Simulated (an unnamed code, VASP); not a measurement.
**Two plane-wave programs on MnO2**

```
Mn O
1.0
     4.39806    0.00000    0.00000
     0.00000    4.39806    0.00000
     0.00000    0.00000    2.86320
Mn O
2 4
Direct
  0.00000 0.00000 0.00000
  0.50000 0.50000 0.50000
  0.30512 0.30512 0.00000
  0.19488 0.80512 0.50000
  0.69488 0.69488 0.00000
  0.80512 0.19488 0.50000
```

Alike in both runs: task single point; functional r2SCAN; k mesh 6 × 6 × 10; occupations gaussian, width 0.05 eV; no spin polarisation.

```csv
,VASP,unnamed code
version,VASP 6.6.1,unnamed code
potentials or method,"VASP PAW PBE potentials, release 64 (Mn_sv, O)","scalar-relativistic, plane waves, PAW"
plane-wave cutoff (eV),770,500
valence electrons in the cell,54,54
```

```tsv
	VASP	unnamed code	unnamed code less VASP
gap on the k mesh at the Fermi level (eV)	none	none	-
pressure (GPa)	-13.3	-13.1	+0.20
traceless stress, the component that is largest in VASP (GPa)	-2.76	-2.82	-0.054
rms of the force components (eV/Å)	0.134	0.130	-0.0042
```

VASP's potentials were made for PBE, not for r2SCAN. Atom by atom the forces differ by 0.004 eV/Å (rms over components). A gap of «none» marks a metal or a gap that the smearing closes.

Time and hardware:

- unnamed code: 4.2 s of wall time on 4 threads of an Arm Neoverse V2, started by `dft run input.yaml --threads 4 --pin off --max-ram 7168MiB --backend cpu --events-out ev --progress --plain --runs-dir out`.

Each run was timed once on a shared host, so it is rough. A run may also have computed things that aren't shown. The unnamed code was a development build.
